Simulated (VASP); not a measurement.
# CaSe (F-43m) in VASP: G0W0 quasiparticle levels with PBE

Aim: the G0W0 quasiparticle levels of CaSe with PBE.

Everything below comes from runs of VASP 6.6.1. Logs are shortened: lines on timing, memory, paths and dates and some standing lists are left out, and cuts for length are marked.

### 1 The cell of the first run

It takes space group F-43m (No. 216, cubic). The conventional cell has a = 6.559 Å, b = 6.559 Å, c = 6.559 Å, α = 90.00°, β = 90.00°, γ = 90.00°. Within 3.7 Å of Ca (site symmetry -43m) lie 4 Se at 2.84 Å. Within 3.7 Å of Se (site symmetry -43m) lie 4 Ca at 2.84 Å.

### 2 G0W0 quasiparticle levels, PBE

POSCAR

```
CaSe
1.0
    0.0000000000      3.2795613712      3.2795613712
    3.2795613712      0.0000000000      3.2795613712
    3.2795613712      3.2795613712      0.0000000000
Ca Se
1 1
Direct
    0.0000000000      0.0000000000      0.0000000000
    0.2500000000      0.2500000000      0.2500000000
```

INCAR.step1

```
PREC = Accurate ; ENCUT = 500
EDIFF = 1E-8 ; ISMEAR = 0
SIGMA = 0.01 ; LREAL = False
LASPH = True ; NELM = 80
ALGO = Normal ; LWAVE = True
LCHARG = False ; GGA = PE
```

INCAR.step2

```
PREC = Accurate ; ENCUT = 500
EDIFF = 1E-8 ; ISMEAR = 0
SIGMA = 0.01 ; LREAL = False
LASPH = True ; NELM = 1
ALGO = Exact ; LWAVE = True
LCHARG = False ; GGA = PE
NBANDS = 302 ; LOPTICS = True
ISTART = 1
```

INCAR.step3

```
PREC = Accurate ; ENCUT = 500
EDIFF = 1E-8 ; ISMEAR = 0
SIGMA = 0.01 ; LREAL = False
LASPH = True ; ALGO = EVGW0
LWAVE = False ; LCHARG = False
GGA = PE ; NELMGW = 1
NBANDS = 302 ; ENCUTGW = 150.0
NOMEGA = 96 ; PRECFOCK = Fast
ISTART = 1 ; NBANDSGW = 16
OMEGAMAX = 30
```

KPOINTS

```
Automatic mesh
0
Gamma
  4 4 4
```

Potentials or basis: VASP PAW PBE potentials, release 64 (Ca_sv_GW, Se_GW).

Command:

```bash
> cat potpaw_PBE.64/Ca_sv_GW/POTCAR potpaw_PBE.64/Se_GW/POTCAR > POTCAR
> cp INCAR.step1 INCAR
> mpirun -np 1 vasp_std > vasp.out
> cp INCAR.step2 INCAR
> mpirun -np 1 vasp_std > vasp.out
> cp INCAR.step3 INCAR
> mpirun -np 1 vasp_std > vasp.out
```

OUTCAR:

```text
PREC = Accurate
   ENCUT = 500
   EDIFF = 1E-8
   ISMEAR = 0
   LREAL = False
   LASPH = True
   GGA = PE
   NELMGW = 1
   ENCUTGW = 150.0
   PRECFOCK = Fast
   ISTART = 1

 ion  position               nearest neighbor table
   1  0.000  0.000  0.000-   2 2.84   2 2.84   2 2.84   2 2.84
   2  0.250  0.250  0.250-   1 2.84   1 2.84   1 2.84   1 2.84

  LATTYP: Found a face centered cubic cell.
 ALAT       =     6.5591227424

  Lattice vectors:

 A1 = (   0.0000000000,   3.2795613712,   3.2795613712)
 A2 = (   3.2795613712,   0.0000000000,   3.2795613712)
 A3 = (   3.2795613712,   3.2795613712,   0.0000000000)

Analysis of symmetry for initial positions (statically):
=====================================================================
 Subroutine PRICEL returns:
 Original cell was already a primitive cell.

 Routine SETGRP: Setting up the symmetry group for a
 face centered cubic supercell.

 Subroutine GETGRP returns: Found 24 space group operations
 (whereof 24 operations were pure point group operations)
 out of a pool of 48 trial point group operations.

The static configuration has the point symmetry T_d .

Analysis of symmetry for dynamics (positions and initial velocities):
=====================================================================
 Subroutine PRICEL returns:
 Original cell was already a primitive cell.

 Routine SETGRP: Setting up the symmetry group for a
 face centered cubic supercell.

 Subroutine GETGRP returns: Found 24 space group operations
 (whereof 24 operations were pure point group operations)
 out of a pool of 48 trial point group operations.

The dynamic configuration has the point symmetry T_d .

 Subroutine INISYM returns: Found 24 space group operations
 (whereof 24 operations are pure point group operations),
 and found     1 'primitive' translations

----------------------------------------------------------------------------------------

                                     Primitive cell

  volume of cell :      70.5468

  direct lattice vectors                    reciprocal lattice vectors
     0.000000000  3.279561371  3.279561371    -0.152459413  0.152459413  0.152459413
     3.279561371  0.000000000  3.279561371     0.152459413 -0.152459413  0.152459413
     3.279561371  3.279561371  0.000000000     0.152459413  0.152459413 -0.152459413

  length of vectors
     4.638000170  4.638000170  4.638000170     0.264067449  0.264067449  0.264067449

  position of ions in fractional coordinates (direct lattice)
     0.000000000  0.000000000  0.000000000
     0.250000000  0.250000000  0.250000000

  ion indices of the primitive-cell ions
   primitive index   ion index
                 1           1
                 2           2

----------------------------------------------------------------------------------------

 KPOINTS: Automatic mesh

Automatic generation of k-mesh.
 Grid dimensions read from file:
 generate k-points for:    4    4    4

 Generating k-lattice:

  Cartesian coordinates                     Fractional coordinates (reciprocal lattice)
    -0.038114853  0.038114853  0.038114853     0.250000000  0.000000000  0.000000000
     0.038114853 -0.038114853  0.038114853     0.000000000  0.250000000  0.000000000
     0.038114853  0.038114853 -0.038114853     0.000000000  0.000000000  0.250000000

  Length of vectors
     0.066016862  0.066016862  0.066016862

  Shift w.r.t. Gamma in fractional coordinates (k-lattice)
     0.000000000  0.000000000  0.000000000

 Subroutine IBZKPT returns following result:
 ===========================================

 Found      8 irreducible k-points:

 Following reciprocal coordinates:
            Coordinates               Weight
  0.000000  0.000000  0.000000      1.000000
  0.250000  0.000000  0.000000      8.000000
  0.500000  0.000000  0.000000      4.000000
  0.250000  0.250000  0.000000      6.000000
  0.500000  0.250000  0.000000     24.000000
 -0.250000  0.250000  0.000000     12.000000
  0.500000  0.500000  0.000000      3.000000
 -0.250000  0.500000  0.250000      6.000000
   k-points           NKPTS =      8   k-points in BZ     NKDIM =     64   number of bands    NBANDS=    302
   number of dos      NEDOS =    301   number of ions     NIONS =      2
   total plane-waves  NPLWV =  46656
   dimension x,y,z NGX =    36 NGY =   36 NGZ =   36
   dimension x,y,z NGXF=    72 NGYF=   72 NGZF=   72
   ions per type =               1   1
   NGX,Y,Z   is equivalent  to a cutoff of  12.90, 12.90, 12.90 a.u.
   NGXF,Y,Z  is equivalent  to a cutoff of  25.81, 25.81, 25.81 a.u.
 SYSTEM =  unknown system
   PREC   = accura    normal or accurate (medium, high low for compatibility)
   ISTART =      1    job   : 0-new  1-cont  2-samecut
   ICHARG =      0    charge: 1-file 2-atom 10-const
   ISPIN  =      1    spin polarized calculation?
   LNONCOLLINEAR =      F non collinear calculations
   LSORBIT =      F    spin-orbit coupling
   LASPH  =      T    aspherical Exc in radial PAW
   ENCUT  =  500.0 eV  36.75 Ry    6.06 a.u.   8.46  8.46  8.46*2*pi/ulx,y,z
   NELM   =     60;   NELMIN=  2; NELMDL=  0     # of ELM steps
   EDIFF  = 0.1E-07   stopping-criterion for ELM
   LREAL  =      F    real-space projection
   EDIFFG = 0.1E-06   stopping-criterion for IOM
   NSW    =      0    number of steps for IOM
   IBRION =     -1    ionic relax: 0-MD 1-quasi-New 2-CG
   NFREE  =      0    steps in history (QN), initial steepest desc. (CG)
   ISIF   =      0    stress and relaxation
   ISYM   =      3    0-nonsym 1-usesym 2-fastsym
   POTIM  = 0.5000    time-step for ionic-motion
   TEBEG  =    0.0;   TEEND  =   0.0 temperature during run
   PSTRESS=    0.0 pullay stress
   NELECT =      16.0000    total number of electrons
   NUPDOWN=      -1.0000    fix difference up-down
   EMIN   =  10.00;   EMAX   =-10.00  energy-range for DOS
   EFERMI =   0.00;   METHOD = LEGACY
   ISMEAR =     0;   SIGMA  =   0.01  broadening in eV -4-tet -1-fermi 0-gaus
   EFERMI_NEDOS =   21; number of points for ismear=-14 and -15
   IALGO  =     38    algorithm
   IMIX   =      4    mixing-type and parameters
     AMIX     =   0.40;   BMIX     =  1.00
     AMIX_MAG =   1.60;   BMIX_MAG =  1.00
  volume/ion in A,a.u.               =      35.27       238.04
  Fermi-wavevector in a.u.,A,eV,Ry     =   0.998364  1.886635 13.561354  0.996731
  Thomas-Fermi vector in A             =   2.130583
   LORBIT       =      0    0 simple, 1 ext, 2 COOP (PROOUT), +10 PAW based schemes
   GGA     = PE    functional components
   LHFCALC =     T    Hartree Fock is set to
   PRECFOCK=fast      Normal, Fast or Accurate (Low or Medium for compatibility)
   ENCUT4O =  -1.0   cutoff for four orbital integrals eV
   NKREDX  =     1    reduce k-point grid by
   NKREDY  =     1    reduce k-point grid by
   NKREDZ  =     1    reduce k-point grid by
   AEXX    =    1.0000 exact exchange contribution
   HFSCREEN=    0.0000 screening length (either q_TF or 0.3 A-1)
   HFSCREENC=   0.0000 screening length for correlation (either q_TF or 0.3 A-1)
   ENCUTFOCK=  -1.0 apply spherical cutoff to Coloumb kernel
   IVDW    =     0    specifies the selected vdW correction
   LEPSILON=     F    determine dielectric tensor
   LRPA    =     F    only Hartree local field effects (RPA)
   LRPAFORCE           =     F    calculate RPA forces
   ENCUTGW             = 150.0    cutoff for response function in eV
   ENCUTGWSOFT         = 120.0    soft cutoff for Coulomb kernel in GW response function in eV
   ENCUTLF             =  -1.0    cutoff for local field effects
   NELMGW              =     1    number of iterations in solving QP/BSE equation
   NELMHF              =     1    number of iterations in the inner HF iteration
   NKREDLFX            =     1    NKREDLFY  =   1   NKREDLFZ  =   1
 non-spin polarized calculation
 Gauss-broadening in eV      SIGMA  =   0.01
  energy-cutoff  :      500.00
  volume of cell :       70.55
 maximum number of plane-waves:      1812
 NGX is ok and might be reduce to    36
   NGX = 17   NGY = 17   NGZ = 17
 maximum number of plane-waves:       303

 QP shifts <psi_nk| G(iteration)W_0 |psi_nk>: iteration 1
 for sc-GW calculations column KS-energies equals QP-energies in previous step
 and V_xc(KS)=  KS-energies - (<T + V_ion + V_H > + <T+V_H+V_ion>^1  + <V_x>^1)

 k-point   1 :       0.0000    0.0000    0.0000
  band No.  KS-energies  QP-energies   sigma(KS)   V_xc(KS)     V^pw_x(r,r')   Z            occupation Imag(sigma)

      1     -38.4739     -39.6900     -22.8857     -20.7367     -34.4599       0.5659       2.0000       0.6823
      2     -19.4891     -21.4215     -22.7152     -19.9201     -27.8390       0.6913       2.0000       0.2304
      3     -19.4891     -21.4215     -22.7152     -19.9201     -27.8390       0.6913       2.0000       0.2304
      4     -19.4891     -21.4215     -22.7152     -19.9201     -27.8390       0.6913       2.0000       0.2304
      5      -9.7311     -10.6447     -14.0226     -12.6256     -19.8191       0.6540       2.0000       1.0939
      6       0.5009      -0.6270     -13.1361     -11.6302     -14.4954       0.7490       2.0000       0.0843
[... 8 lines left out ...]
     15       9.6767      10.1669      -8.0131      -8.6595      -3.7868       0.7584       0.0000      -0.2115
     16       9.6767      10.1669      -8.0131      -8.6595      -3.7868       0.7584       0.0000      -0.2115

 k-point   2 :       0.2500    0.0000    0.0000
  band No.  KS-energies  QP-energies   sigma(KS)   V_xc(KS)     V^pw_x(r,r')   Z            occupation Imag(sigma)

      1     -38.4730     -39.6924     -22.8854     -20.7382     -34.4607       0.5679       2.0000       0.6842
      2     -19.5115     -21.4051     -22.6594     -19.8687     -27.8149       0.6785       2.0000       0.2593
      3     -19.4918     -21.4259     -22.7130     -19.9145     -27.8381       0.6911       2.0000       0.2320
      4     -19.4918     -21.4259     -22.7130     -19.9145     -27.8381       0.6911       2.0000       0.2320
      5      -9.6036     -10.4879     -14.1687     -12.8001     -19.9086       0.6462       2.0000       1.0432
      6      -0.1957      -1.4501     -12.1577     -10.4726     -13.6850       0.7444       2.0000       0.1007
[... 8 lines left out ...]
     15       8.6786       9.0433      -7.3056      -7.7818      -3.3967       0.7657       0.0000      -0.1831
     16      10.2119      10.8464      -8.4381      -9.2768      -4.0941       0.7566       0.0000      -0.2561

 k-point   3 :       0.5000    0.0000    0.0000
  band No.  KS-energies  QP-energies   sigma(KS)   V_xc(KS)     V^pw_x(r,r')   Z            occupation Imag(sigma)

      1     -38.4721     -39.6943     -22.8851     -20.7398     -34.4614       0.5697       2.0000       0.6861
      2     -19.5336     -21.4088     -22.6061     -19.8188     -27.7923       0.6727       2.0000       0.2872
      3     -19.4946     -21.4228     -22.7109     -19.9089     -27.8373       0.6881       2.0000       0.2337
      4     -19.4946     -21.4228     -22.7109     -19.9089     -27.8373       0.6881       2.0000       0.2337
      5      -9.4741     -10.3368     -14.3226     -12.9793     -20.0004       0.6422       2.0000       0.9902
      6      -0.6225      -1.9871     -11.8637     -10.0205     -13.6093       0.7404       2.0000       0.1176
[... 74 lines left out ...]
      1     -38.4714     -39.7118     -22.8849     -20.7408     -34.4619       0.5785       2.0000       0.6873
      2     -19.5364     -21.3981     -22.5844     -19.8128     -27.7835       0.6717       2.0000       0.2993
      3     -19.5022     -21.4253     -22.7022     -19.8921     -27.8333       0.6844       2.0000       0.2379
      4     -19.5022     -21.4253     -22.7022     -19.8921     -27.8333       0.6844       2.0000       0.2379
      5      -9.3912     -10.2406     -14.4219     -13.0925     -20.0583       0.6390       2.0000       0.9579
      6      -0.6453      -1.9640     -11.9913     -10.2067     -13.6998       0.7389       2.0000       0.1190
[... 8 lines left out ...]
     15       9.9484      11.1953     -10.5505     -12.2908      -5.5148       0.7165       0.0000      -0.3013
     16      10.6404      11.1523      -8.3309      -9.0158      -3.7442       0.7473       0.0000      -0.3438

 k-point   8 :      -0.2500    0.5000    0.2500
  band No.  KS-energies  QP-energies   sigma(KS)   V_xc(KS)     V^pw_x(r,r')   Z            occupation Imag(sigma)

      1     -38.4714     -39.7152     -22.8849     -20.7407     -34.4619       0.5801       2.0000       0.6873
      2     -19.5303     -21.3955     -22.5978     -19.8270     -27.7955       0.6732       2.0000       0.2967
      3     -19.5081     -21.4163     -22.6892     -19.8777     -27.8215       0.6787       2.0000       0.2400
      4     -19.5024     -21.4233     -22.7022     -19.8917     -27.8329       0.6835       2.0000       0.2383
      5      -9.3913     -10.2386     -14.4196     -13.0917     -20.0583       0.6380       2.0000       0.9596
      6      -0.1180      -1.4053     -12.3489     -10.6208     -13.9506       0.7449       2.0000       0.1011
[... 8 lines left out ...]
     15       9.5478      10.9397     -10.9256     -12.8303      -6.0921       0.7308       0.0000      -0.2807
     16       9.7098      10.2847      -9.0445      -9.8142      -4.5775       0.7469       0.0000      -0.2236
```

Wall time 20 min (1 thread of Intel Xeon 8259CL, shared host); peak memory 1 GiB.

Results:

```yaml
Quasiparticle_gap: 4.59 eV
Least_direct_quasiparticle_gap: 4.63 eV
Band_gap_of_the_starting_levels_on_the_mesh: 3.20 eV
Least_direct_gap_of_the_starting_levels_on_the_mesh: 3.30 eV
```

Caveat: the k points lie up to 0.41 Å⁻¹ apart; bands, screening cutoff and mesh are small and nothing is extrapolated, so the quasiparticle values aren't converged; the structure was generated, so it needn't be the stable form of CaSe.
